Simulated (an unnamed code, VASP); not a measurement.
# Two plane-wave programs on Ti7SiO15

```
Ti Si O
1.0
     4.64354    4.64354    0.00000
    -4.64354    4.64354    0.00000
     0.00000    0.00000    5.92737
Ti Si O
7 1 15
Direct
  0.99899 0.48988 0.03705
  0.50168 0.00806 0.01029
  0.99963 0.99427 0.28118
  0.01131 0.49083 0.53426
  0.49475 0.04077 0.51468
  0.99735 0.98703 0.78130
  0.50875 0.55252 0.73826
  0.51057 0.50236 0.24526
  0.20027 0.48942 0.24176
  0.70333 0.00579 0.21660
  0.99579 0.19518 0.97229
  0.99879 0.78555 0.98118
  0.49862 0.68262 0.01747
  0.29579 0.00802 0.21628
  0.78595 0.48969 0.23348
  0.21006 0.48684 0.74199
  0.69475 0.99285 0.72518
  0.99901 0.19604 0.48164
  0.49826 0.68725 0.46118
  0.00191 0.78780 0.47916
  0.50205 0.31055 0.45300
  0.29865 0.99756 0.72601
  0.79205 0.49375 0.72886
```

Alike in both runs: functional PBE; k mesh 1 × 1 × 1; occupations fermi-dirac, width 0.01 eV; no spin polarisation.

The unnamed code relaxed the structure, and its values are those at the end. VASP's run is a single point on that final structure, the one shown.

|  | VASP | unnamed code |
| --- | --- | --- |
| version | VASP 6.6.1 | unnamed code |
| potentials or method | VASP PAW PBE potentials, release 64 (Ti_sv, Si, O), cutoff 520 eV | plane-wave PAW DFT |
| valence electrons in the cell | 178 | 178 |

The unnamed code gave:

* rms of the force components (eV/Å): 0.004

**Question.** What did VASP give for the same quantities?

**Answer.** rms of the force components (eV/Å): 0.048.

The functional is the same, so the differences come from potentials, cutoffs and numerics.

Cost of the runs:

- unnamed code: 6.6 s of wall time on 8 threads of an Intel Xeon Platinum 8488C (Sapphire Rapids), started by `dft run input.yaml --threads 8 --pin off --max-ram 19783MiB --backend cpu --events-out ev --progress --plain --runs-dir out`.

Each run was timed once on a shared host, so it is rough. The unnamed code's time covers its whole relaxation, of 15 steps. The unnamed code was a development build.
